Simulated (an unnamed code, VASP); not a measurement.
**One calculation of SnO2, two programs**

INCAR

```
SYSTEM = SnO2
PREC = Accurate ; ENCUT = 520
EDIFF = 1E-7 ; ISMEAR = 0
SIGMA = 0.05 ; LREAL = .False.
LASPH = .True. ; NELM = 60
ALGO = Normal ; ISIF = 2
LWAVE = .False. ; LCHARG = .True.
GGA = PE ; IVDW = 12
LELF = .True. ; LVHAR = .True.
NBANDS = 64
```

Contents of KPOINTS:

```
Automatic mesh
0
Gamma
  6 6 6
  0 0 0
```

POSCAR

```
SnO2
1.0
    3.2373377712      1.8690778337      4.2908446647
   -3.2373377712      1.8690778337      4.2908446647
    0.0000000000     -3.7381556673      4.2908446647
Sn O
4 8
Direct
    0.8659849925      0.8641758906      0.8641758907
    0.3659878865      0.3641952896      0.8641842882
    0.3659878865      0.8641842881      0.3641952897
    0.8659900819      0.3641921293      0.3641921294
    0.1228967749      0.6203256365      0.6203256307
    0.6228549104      0.1203396819      0.6203205398
    0.6228549104      0.6203205456      0.1203396761
    0.5978138423      0.6136990955      0.6136991007
    0.1228848976      0.1203378832      0.1203378774
    0.0977798458      0.1137038908      0.6136941978
    0.0977798458      0.6136941926      0.1137038960
    0.5978009902      0.1136920450      0.1136920501
```

Input for the unnamed code:

```yaml
crystal:
  lattice:
    - [3.2373377712, 1.8690778337, 4.2908446647]
    - [-3.2373377712, 1.8690778337, 4.2908446647]
    - [0.0, -3.7381556673, 4.2908446647]
  atoms:
    - { symbol: Sn, position: [0.8659849925, 0.8641758906, 0.8641758907] }
    - { symbol: Sn, position: [0.3659878865, 0.3641952896, 0.8641842882] }
    - { symbol: Sn, position: [0.3659878865, 0.8641842881, 0.3641952897] }
    - { symbol: Sn, position: [0.8659900819, 0.3641921293, 0.3641921294] }
    - { symbol: O, position: [0.1228967749, 0.6203256365, 0.6203256307] }
    - { symbol: O, position: [0.6228549104, 0.1203396819, 0.6203205398] }
    - { symbol: O, position: [0.6228549104, 0.6203205456, 0.1203396761] }
    - { symbol: O, position: [0.5978138423, 0.6136990955, 0.6136991007] }
    - { symbol: O, position: [0.1228848976, 0.1203378832, 0.1203378774] }
    - { symbol: O, position: [0.0977798458, 0.1137038908, 0.6136941978] }
    - { symbol: O, position: [0.0977798458, 0.6136941926, 0.113703896] }
    - { symbol: O, position: [0.5978009902, 0.113692045, 0.1136920501] }
basis:
  ecutwfc: 520.0
kpoints:
  mp_grid: { grid: [6, 6, 6] }
hamiltonian:
  xc: pbe
  pseudopotentials: { kind: paw, paw: { folder: soft_1 } }
  dispersion: d3bj
scf:
  occupations: { method: gaussian, width: 0.05 }
output:
  forces: true
  stress: true
  eigenvalues: true
```

Change from the starting cell: mode 20 frozen in at -0.025 Å and mode 26 at +0.035 Å (largest displacements).

Alike in both runs: task single point; functional PBE; dispersion D3(BJ); k mesh 6 × 6 × 6; occupations gaussian, width 0.05 eV; no spin polarisation.

|  | VASP | unnamed code |
| --- | --- | --- |
| version | VASP 6.6.1 | unnamed code |
| potentials or method | VASP PAW PBE potentials, release 64 (Sn_d, O) | scalar-relativistic, plane waves, PAW |
| plane-wave cutoff (eV) | 520 | 520 |
| valence electrons in the cell | 104 | 104 |

|  | VASP | unnamed code | unnamed code less VASP |
| --- | --- | --- | --- |
| gap on the k mesh at the Fermi level (eV) | 1.55 | 1.57 | +0.020 |
| least direct gap on the mesh (eV) | 1.55 | 1.57 | +0.020 |
| pressure (GPa) | 0.9 | 0.3 | -0.68 |
| traceless stress, the component that is largest in VASP (GPa) | 2.51 | 2.47 | -0.040 |
| rms of the force components (eV/Å) | 0.252 | 0.244 | -0.0085 |

Atom by atom the forces differ by 0.027 eV/Å (rms over components).

Cost of the runs:

- unnamed code: 10 s of wall time on 4 threads of an Intel Xeon 6975P-C (Granite Rapids), started by `dft run input.yaml --threads 4 --pin off --max-ram 8192MiB --backend cpu --events-out ev --progress --plain --runs-dir out`.

Each run was timed once on a shared host, so it is rough. A run may also have computed things that aren't shown. The unnamed code was a development build.
